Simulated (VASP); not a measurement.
Cu3SeCl, 5 atoms in the cell. Symmetry: Pm-3m, No. 221, cubic system. Conventional cell: a = 5.196 Å, b = 5.196 Å, c = 5.196 Å, α = 90.00°, β = 90.00°, γ = 90.00°. Within 4.8 Å of Cl (site symmetry m-3m) lie 12 Cu at 3.67 Å and 8 Se at 4.50 Å. Within 3.4 Å of Se (site symmetry m-3m) lie 6 Cu at 2.60 Å. Within 3.4 Å of Cu (site symmetry 4/mmm) lie 2 Se at 2.60 Å. 

```yaml
Program: VASP 6.6.1
Task: single point
Functional: PBEsol
Potentials_or_basis: VASP PAW PBE potentials, release 64 (Cl, Se, Cu)
Cutoff: 600 eV
k_mesh: 4 × 4 × 4
Occupations: gaussian, width 0.05 eV
Spin: no spin polarisation
Dipole_correction: no
Further_INCAR_settings: ALGO = Normal; EDIFF = 1e-06; NBANDS = 31
```

Potentials or basis: VASP PAW PBE potentials, release 64 (Cl, Se, Cu).

Launch:

```console
$ cat potpaw_PBE.64/Cl/POTCAR potpaw_PBE.64/Se/POTCAR potpaw_PBE.64/Cu/POTCAR > POTCAR
$ mpirun -np 1 vasp_std > vasp.out
```

Hardware: 1 thread of Intel Xeon 8481C, with other jobs on the host.

How long does it take, and how much memory?

It took 74 s on 1 thread of Intel Xeon 8481C (shared host), peak memory 0.28 GiB. Counts: scf iterations 14, k points 10.
